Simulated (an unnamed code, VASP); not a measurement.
**One calculation of SiW6, two programs**

File INCAR:

```
ALGO = Normal
DIPOL = 0.5 0.5 0.318
EDIFF = 1E-6
ENCUT = 520
GGA = PE
IDIPOL = 3
ISIF = 2
ISMEAR = 0
IVDW = 12
LASPH = True
LCHARG = True
LDIPOL = True
LELF = True
LREAL = False
LVACPOTAV = True
LVHAR = True
LWAVE = False
NBANDS = 53
NELM = 60
PREC = Accurate
SIGMA = 0.1
```

Contents of KPOINTS:

```
k-points
0
Gamma
  6 6 1
```

POSCAR

```
SiW6
1.0
    4.4682526257      0.0000000000      0.0000000000
   -2.2341263128      3.8696202844      0.0000000000
    0.0000000000      0.0000000000     21.6259061357
W Si
6 1
Direct
    0.6666666667      0.3333333333      0.1849633479
    0.3333333333      0.6666666667      0.2271386095
    0.0000000000      0.0000000000      0.2693138710
    0.6666666667      0.3333333333      0.3085097946
    0.3333333333      0.6666666667      0.3483008428
    0.0000000000      0.0000000000      0.3849968683
    0.6666666667      0.2222222222      0.5005989607
```

Input for the unnamed code:

```yaml
crystal:
  lattice:
    - [4.4682526257, 0.0, 0.0]
    - [-2.2341263128, 3.8696202844, 0.0]
    - [0.0, 0.0, 21.6259061357]
  atoms:
    - { symbol: W, position: [0.6666666667, 0.3333333333, 0.1849633479] }
    - { symbol: W, position: [0.3333333333, 0.6666666667, 0.2271386095] }
    - { symbol: W, position: [0.0, 0.0, 0.269313871] }
    - { symbol: W, position: [0.6666666667, 0.3333333333, 0.3085097946] }
    - { symbol: W, position: [0.3333333333, 0.6666666667, 0.3483008428] }
    - { symbol: W, position: [0.0, 0.0, 0.3849968683] }
    - { symbol: Si, position: [0.6666666667, 0.2222222222, 0.5005989607] }
basis:
  ecutwfc: 420
kpoints:
  mp_grid: { grid: [6, 6, 1] }
hamiltonian:
  xc: pbe
  pseudopotentials: { kind: paw, paw: { folder: soft_1 } }
  dispersion: d3bj
scf:
  occupations: { method: gaussian, width: 0.1 }
output:
  forces: true
  eigenvalues: true
efield:
  axis: 3
  dipole_correction: true
  ramp_width: 0.04
```

Alike in both runs: task single point; functional PBE; dispersion D3(BJ); k mesh 6 × 6 × 1; occupations gaussian, width 0.1 eV; no spin polarisation.

```csv
,VASP,unnamed code
version,VASP 6.6.1,unnamed code
potentials or method,"VASP PAW PBE potentials, release 64 (W_sv, Si)","scalar-relativistic, plane waves, PAW"
plane-wave cutoff (eV),520,420
valence electrons in the cell,88,88
```

VASP gave:

* gap on the k mesh at the Fermi level (eV): none
* rms of the force components (eV/Å): 0.856
* work function, face that differs most (eV): 3.93

Task: What did the unnamed code give for the same quantities?

Result: gap on the k mesh at the Fermi level (eV): none; rms of the force components (eV/Å): 0.847; work function, face that differs most (eV): 3.93.

Atom by atom the forces differ by 0.021 eV/Å (rms over components). A gap of «none» marks a metal or a gap that the smearing closes. The unnamed code's warnings: dispersion switch in reach, vacuum below fermi.

Neither program's run includes spin-orbit coupling.

Time and hardware:

|  | unnamed code | VASP |
| --- | --- | --- |
| wall time | 15 s | not given |
| run on | 1 thread | 1 core |
| processor | AMD EPYC 9R45 (Zen 5) | Intel Xeon 6975P-C (Granite Rapids) |
| launch command | `dft run input.yaml --threads 1 --pin off --max-ram 3072MiB --backend cpu --events-out ev --progress --plain --runs-dir out` | `mpirun -np 1 vasp_std > vasp.out` |

Each run was timed once on a host shared with other jobs, which can slow it. A time includes anything else that the run computed. The unnamed code was a development build. These times show the scale of the cost.
